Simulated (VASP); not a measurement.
# Si6Ge (Immm) in VASP: single point with PBE

Aim: the single point of Si6Ge with PBE.

Program: VASP 6.6.1. These are calculated values, not measurements. Logs are shortened: lines on timing, memory, paths and dates and some standing lists are left out, and cuts for length are marked.

### Step 1. The cell of the first run

The structure is orthorhombic, space group Immm (No. 71). Conventional cell: a = 4.484 Å, b = 7.368 Å, c = 7.485 Å, α = 90.00°, β = 90.00°, γ = 90.00°. Within 3.2 Å of Si (site symmetry m) lie 7 Si at 2.44 to 2.84 Å and 2 Ge at 2.88 Å. Within 3.2 Å of Si (site symmetry mm2) lie 7 Si at 2.41 to 2.84 Å and 1 Ge at 2.54 Å. Ge (site symmetry mmm) has 10 Si at 2.54 to 2.88 Å within 3.3 Å.

The cell was generated, and may not be a known phase.

### Step 2. Single point, PBE

File INCAR:

```
ALGO     = Normal         # electronic algorithm
EDIFF    = 1E-6           # SCF threshold, eV
ENCUT    = 500            # plane-wave cutoff, eV
GGA      = PE             # functional
GGA_COMPAT= False        
ISIF     = 2              # what is computed and relaxed
ISMEAR   = 0              # smearing method
LASPH    = True           # aspherical terms in the spheres
LCHARG   = False          # write CHGCAR
LREAL    = False          # projectors in reciprocal space
LWAVE    = False          # write WAVECAR
NBANDS   = 28             # bands
NELM     = 120            # most SCF steps
PREC     = Accurate       # precision mode
SIGMA    = 0.2            # smearing width, eV
```

File KPOINTS:

```
k-points
0
Gamma
  4 4 4
```

File POSCAR:

```
Si6Ge
1.0
   -2.2420028486      3.6838178110      3.7423987103
    2.2420028486     -3.6838178110      3.7423987103
    2.2420028486      3.6838178110     -3.7423987103
Si Ge
6 1
Direct
    0.3450977168      0.1757927801      0.1693049367
   -0.0064878433      0.8242072199      0.1693049367
    1.0064878433      0.1757927801      0.8306950633
    0.6549022832      0.8242072199      0.8306950633
    0.6609580069      0.1609580069      0.5000000000
    0.3390419931      0.8390419931      0.5000000000
    0.0000000000      0.5000000000      0.5000000000
```

Potentials or basis: VASP PAW PBE potentials, release 64 (Si, Ge_d).

Started as:

```console
cat potpaw_PBE.64/Si/POTCAR potpaw_PBE.64/Ge_d/POTCAR > POTCAR
mpirun -np 1 vasp_std > vasp.out
```

OUTCAR:

```text
EDIFF = 1E-6
   ENCUT = 500
   GGA = PE
   ISIF = 2
   ISMEAR = 0
   LASPH = True
   LREAL = False
   NELM = 120
   PREC = Accurate

 ion  position               nearest neighbor table
   1  0.345  0.176  0.169-   5 2.44   3 2.49   2 2.63   4 2.77   4 2.77   6 2.84   6 2.84   7 2.88
                             7 2.88
   2  0.994  0.824  0.169-   6 2.44   4 2.49   1 2.63   3 2.77   3 2.77   5 2.84   5 2.84   7 2.88
                             7 2.88
   3  0.006  0.176  0.831-   5 2.44   1 2.49   4 2.63   2 2.77   2 2.77   6 2.84   6 2.84   7 2.88
                             7 2.88
   4  0.655  0.824  0.831-   6 2.44   2 2.49   3 2.63   1 2.77   1 2.77   5 2.84   5 2.84   7 2.88
                             7 2.88
   5  0.661  0.161  0.500-   6 2.41   3 2.44   1 2.44   7 2.54   4 2.84   4 2.84   2 2.84   2 2.84

   6  0.339  0.839  0.500-   5 2.41   2 2.44   4 2.44   7 2.54   1 2.84   1 2.84   3 2.84   3 2.84

   7  0.000  0.500  0.500-   5 2.54   6 2.54   2 2.88   3 2.88   1 2.88   1 2.88   4 2.88   4 2.88
                             2 2.88   3 2.88

  LATTYP: Found a body centered orthorhombic cell.
 ALAT       =     4.4840056972
 B/A-ratio  =     1.6430923865
 C/A-ratio  =     1.6692212111

  Lattice vectors:

 A1 = (  -2.2420028486,   3.6838178110,   3.7423987103)
 A2 = (   2.2420028486,  -3.6838178110,   3.7423987103)
 A3 = (   2.2420028486,   3.6838178110,  -3.7423987103)

Analysis of symmetry for initial positions (statically):
=====================================================================
 Subroutine PRICEL returns:
 Original cell was already a primitive cell.

 Routine SETGRP: Setting up the symmetry group for a
 body centered orthorhombic supercell.

 Subroutine GETGRP returns: Found  8 space group operations
 (whereof  8 operations were pure point group operations)
 out of a pool of  8 trial point group operations.

The static configuration has the point symmetry D_2h.

Analysis of symmetry for dynamics (positions and initial velocities):
=====================================================================
 Subroutine PRICEL returns:
 Original cell was already a primitive cell.

 Routine SETGRP: Setting up the symmetry group for a
 body centered orthorhombic supercell.

 Subroutine GETGRP returns: Found  8 space group operations
 (whereof  8 operations were pure point group operations)
 out of a pool of  8 trial point group operations.

The dynamic configuration has the point symmetry D_2h.

 Subroutine INISYM returns: Found  8 space group operations
 (whereof  8 operations are pure point group operations),
 and found     1 'primitive' translations

----------------------------------------------------------------------------------------

                                     Primitive cell

  volume of cell :     123.6358

  direct lattice vectors                    reciprocal lattice vectors
    -2.242002849  3.683817811  3.742398710     0.000000000  0.135728754  0.133604150
     2.242002849 -3.683817811  3.742398710     0.223014882  0.000000000  0.133604150
     2.242002849  3.683817811 -3.742398710     0.223014882  0.135728754  0.000000000

  length of vectors
     5.709872025  5.709872025  5.709872025     0.190453048  0.259972511  0.261070741

  position of ions in fractional coordinates (direct lattice)
     0.345097717  0.175792780  0.169304937
     0.993512157  0.824207220  0.169304937
     0.006487843  0.175792780  0.830695063
     0.654902283  0.824207220  0.830695063
     0.660958007  0.160958007  0.500000000
     0.339041993  0.839041993  0.500000000
     0.000000000  0.500000000  0.500000000

  ion indices of the primitive-cell ions
   primitive index   ion index
                 1           1
                 2           2
                 3           3
                 4           4
                 5           5
                 6           6
                 7           7

----------------------------------------------------------------------------------------

 KPOINTS: k-points

Automatic generation of k-mesh.
 Grid dimensions read from file:
 generate k-points for:    4    4    4

 Generating k-lattice:

  Cartesian coordinates                     Fractional coordinates (reciprocal lattice)
     0.000000000  0.033932188  0.033401038     0.250000000  0.000000000  0.000000000
     0.055753720  0.000000000  0.033401038     0.000000000  0.250000000  0.000000000
     0.055753720  0.033932188  0.000000000     0.000000000  0.000000000  0.250000000

  Length of vectors
     0.047613262  0.064993128  0.065267685

  Shift w.r.t. Gamma in fractional coordinates (k-lattice)
     0.000000000  0.000000000  0.000000000

 Subroutine IBZKPT returns following result:
 ===========================================

 Found     18 irreducible k-points:

 Following reciprocal coordinates:
            Coordinates               Weight
  0.000000  0.000000  0.000000      1.000000
  0.250000  0.000000  0.000000      4.000000
  0.500000  0.000000  0.000000      2.000000
 -0.000000  0.250000  0.000000      4.000000
  0.250000  0.250000  0.000000      8.000000
  0.500000  0.250000  0.000000      8.000000
[... 10 lines left out ...]
 -0.250000 -0.250000  0.250000      2.000000
  0.500000  0.500000  0.500000      1.000000
   k-points           NKPTS =     18   k-points in BZ     NKDIM =     18   number of bands    NBANDS=     28
   number of dos      NEDOS =    301   number of ions     NIONS =      7
   total plane-waves  NPLWV =  74088
   dimension x,y,z NGX =    42 NGY =   42 NGZ =   42
   dimension x,y,z NGXF=    84 NGYF=   84 NGZF=   84
   ions per type =               6   1
   NGX,Y,Z   is equivalent  to a cutoff of  12.23, 12.23, 12.23 a.u.
   NGXF,Y,Z  is equivalent  to a cutoff of  24.46, 24.46, 24.46 a.u.
 SYSTEM =  unknown system
   PREC   = accura    normal or accurate (medium, high low for compatibility)
   ISTART =      0    job   : 0-new  1-cont  2-samecut
   ICHARG =      2    charge: 1-file 2-atom 10-const
   ISPIN  =      1    spin polarized calculation?
   LNONCOLLINEAR =      F non collinear calculations
   LSORBIT =      F    spin-orbit coupling
   LASPH  =      T    aspherical Exc in radial PAW
   ENCUT  =  500.0 eV  36.75 Ry    6.06 a.u.  10.41 10.41 10.41*2*pi/ulx,y,z
   NELM   =    120;   NELMIN=  2; NELMDL= -5     # of ELM steps
   EDIFF  = 0.1E-05   stopping-criterion for ELM
   LREAL  =      F    real-space projection
   EDIFFG = 0.1E-04   stopping-criterion for IOM
   NSW    =      0    number of steps for IOM
   IBRION =     -1    ionic relax: 0-MD 1-quasi-New 2-CG
   NFREE  =      0    steps in history (QN), initial steepest desc. (CG)
   ISIF   =      2    stress and relaxation
   ISYM   =      2    0-nonsym 1-usesym 2-fastsym
   POTIM  = 0.5000    time-step for ionic-motion
   TEBEG  =    0.0;   TEEND  =   0.0 temperature during run
   PSTRESS=    0.0 pullay stress
   NELECT =      38.0000    total number of electrons
   NUPDOWN=      -1.0000    fix difference up-down
   EMIN   =  10.00;   EMAX   =-10.00  energy-range for DOS
   EFERMI =   0.00;   METHOD = LEGACY
   ISMEAR =     0;   SIGMA  =   0.20  broadening in eV -4-tet -1-fermi 0-gaus
   EFERMI_NEDOS =   21; number of points for ismear=-14 and -15
   IALGO  =     38    algorithm
   IMIX   =      4    mixing-type and parameters
     AMIX     =   0.40;   BMIX     =  1.00
     AMIX_MAG =   1.60;   BMIX_MAG =  1.00
  volume/ion in A,a.u.               =      17.66       119.19
  Fermi-wavevector in a.u.,A,eV,Ry     =   1.104811  2.087790 16.607365  1.220607
  Thomas-Fermi vector in A             =   2.241289
   LORBIT       =      0    0 simple, 1 ext, 2 COOP (PROOUT), +10 PAW based schemes
   GGA     = PE    functional components
   LHFCALC =     F    Hartree Fock is set to
   AEXX    =    0.0000 exact exchange contribution
   IVDW    =     0    specifies the selected vdW correction
   LEPSILON=     F    determine dielectric tensor
   LRPA    =     F    only Hartree local field effects (RPA)
 non-spin polarized calculation
 Gauss-broadening in eV      SIGMA  =   0.20
  energy-cutoff  :      500.00
  volume of cell :      123.64
 maximum number of plane-waves:      3168
 NGX is ok and might be reduce to    42

 number of electron      37.9999986 magnetization

 Free energy of the ion-electron system (eV)
  ---------------------------------------------------
  ext. energy  EPLUGINS =         0.00000000
  ---------------------------------------------------
  free energy    TOTEN  =       -33.12475015 eV

  energy without entropy =      -33.07931048  energy(sigma->0) =      -33.10203032

 E-fermi :   7.6256     XC(G=0): -10.3360

 val. band max:        7.6068484421   @ k =  -0.0000   0.2500   0.0000
 cond. band min:       7.6719675293   @ k =  -0.2500   0.5000   0.2500
 fundamental gap:      0.0651190872
 Fermi energy:         7.6255853044

 k-point     1 :       0.0000    0.0000    0.0000
  band No.  band energies     occupation
      1     -17.1720      2.00000
      2     -17.1718      2.00000
      3     -17.1611      2.00000
      4     -17.1557      2.00000
      5     -17.1488      2.00000
      6      -5.9372      2.00000
[... 20 lines left out ...]
     27      13.1806      0.00000
     28      13.3769      0.00000

 k-point     2 :       0.2500    0.0000    0.0000
  band No.  band energies     occupation
      1     -17.1720      2.00000
      2     -17.1717      2.00000
      3     -17.1611      2.00000
      4     -17.1556      2.00000
      5     -17.1488      2.00000
      6      -5.6452      2.00000
[... 20 lines left out ...]
     27      11.5771      0.00000
     28      12.5614      0.00000

 k-point     3 :       0.5000    0.0000    0.0000
  band No.  band energies     occupation
      1     -17.1720      2.00000
      2     -17.1717      2.00000
      3     -17.1612      2.00000
      4     -17.1555      2.00000
      5     -17.1488      2.00000
      6      -5.0556      2.00000
[... 20 lines left out ...]
     27      11.1888      0.00000
     28      11.9838      0.00000

 k-point     4 :      -0.0000    0.2500    0.0000
  band No.  band energies     occupation
      1     -17.1722      2.00000
      2     -17.1717      2.00000
      3     -17.1600      2.00000
      4     -17.1556      2.00000
      5     -17.1494      2.00000
      6      -5.3693      2.00000
[... 20 lines left out ...]
     27      12.5531      0.00000
     28      12.9792      0.00000

 k-point     5 :       0.2500    0.2500    0.0000
  band No.  band energies     occupation
      1     -17.1722      2.00000
      2     -17.1717      2.00000
      3     -17.1600      2.00000
      4     -17.1554      2.00000
      5     -17.1494      2.00000
      6      -4.8221      2.00000
[... 20 lines left out ...]
     27      11.6374      0.00000
     28      12.5116      0.00000

 k-point     6 :       0.5000    0.2500    0.0000
  band No.  band energies     occupation
      1     -17.1722      2.00000
      2     -17.1717      2.00000
      3     -17.1600      2.00000
      4     -17.1554      2.00000
      5     -17.1494      2.00000
      6      -4.7939      2.00000
[... 277 lines left out ...]
      5     -17.1488      2.00000
      6      -5.3338      2.00000
[... 20 lines left out ...]
     27      11.6886      0.00000
     28      11.8072      0.00000

 k-point    16 :       0.5000   -0.2500    0.2500
  band No.  band energies     occupation
      1     -17.1721      2.00000
      2     -17.1717      2.00000
      3     -17.1612      2.00000
      4     -17.1554      2.00000
      5     -17.1487      2.00000
      6      -4.7680      2.00000
[... 20 lines left out ...]
     27      10.4911      0.00000
     28      11.2124      0.00000

 k-point    17 :      -0.2500   -0.2500    0.2500
  band No.  band energies     occupation
      1     -17.1720      2.00000
      2     -17.1717      2.00000
      3     -17.1612      2.00000
      4     -17.1555      2.00000
      5     -17.1488      2.00000
      6      -5.3767      2.00000
[... 20 lines left out ...]
     27      10.9239      0.00000
     28      12.3844      0.00000

 k-point    18 :       0.5000    0.5000    0.5000
  band No.  band energies     occupation
      1     -17.1721      2.00000
      2     -17.1716      2.00000
      3     -17.1612      2.00000
      4     -17.1553      2.00000
      5     -17.1487      2.00000
      6      -4.1384      2.00000
[... 20 lines left out ...]
     27      10.3246      0.00000
     28      11.4139      0.00000

------------------------ aborting loop because EDIFF is reached ----------------------------------------

  FORCE on cell =-STRESS in cart. coord.  units (eV):
  Direction    XX          YY          ZZ          XY          YZ          ZX
  --------------------------------------------------------------------------------------
  -------------------------------------------------------------------------------------
  Total       -0.0860270     -0.1840200     -0.0876623      0.0000000      0.0000000      0.0000000
  in kB       -1.1148100     -2.3846867     -1.1360024      0.0000000      0.0000000      0.0000000
  external PRESSURE =      -1.5451664 kB  Pullay stress =       0.0000000 kB

 VOLUME and BASIS-vectors are now :
 -----------------------------------------------------------------------------
  energy-cutoff  :      500.00
  volume of cell :      123.64
      direct lattice vectors                 reciprocal lattice vectors
    -2.242002849  3.683817811  3.742398710     0.000000000  0.135728754  0.133604150
     2.242002849 -3.683817811  3.742398710     0.223014882  0.000000000  0.133604150
     2.242002849  3.683817811 -3.742398710     0.223014882  0.135728754  0.000000000

 POSITION                                       TOTAL-FORCE (eV/Angst)
 -----------------------------------------------------------------------------------
      0.00000      1.24738      1.31577         0.000000      0.018948     -0.005513
     -0.00000      1.24738      6.16902        -0.000000      0.018948      0.005513
      2.24200      2.43644     -2.42663         0.000000     -0.018948     -0.005513
      2.24200      2.43644      2.42663        -0.000000     -0.018948      0.005513
      0.00000      3.68382      1.20474         0.000000     -0.000000      0.001541
      2.24200      0.00000      2.53766        -0.000000     -0.000000     -0.001541
      2.24200      0.00000      0.00000         0.000000     -0.000000     -0.000000
 -----------------------------------------------------------------------------------
    total drift:                                0.000000     -0.000000     -0.000000

  FREE ENERGIE OF THE ION-ELECTRON SYSTEM (eV)
  ---------------------------------------------------
  free  energy   TOTEN  =       -33.1247501515 eV

  energy  without entropy=      -33.0793104826  energy(sigma->0) =      -33.10203032
```

Run time: 72 s. Hardware: 1 thread of Intel Xeon (Emerald Rapids), shared host; peak memory 0.27 GiB.

What came out:

```yaml
Free_energy: -33.1248 eV
Pressure: -0.2 GPa
Largest_force: 0.020 eV/Å
Band_gap_on_the_k_mesh: zero (bands 19 and 20 overlap by 1.51 eV)
```

Forces on the atoms (eV/Å):
```
Si   0.000  0.019 -0.006
Si   0.000  0.019  0.006
Si   0.000 -0.019 -0.006
Si   0.000 -0.019  0.006
Si   0.000  0.000  0.002
Si   0.000  0.000 -0.002
Ge   0.000  0.000  0.000
```

Caveat: the k points lie up to 0.41 Å⁻¹ apart, too coarse for converged energies and pressures of a metal.

The gap in the log of VASP goes by the Fermi energy; the results here count the filled bands.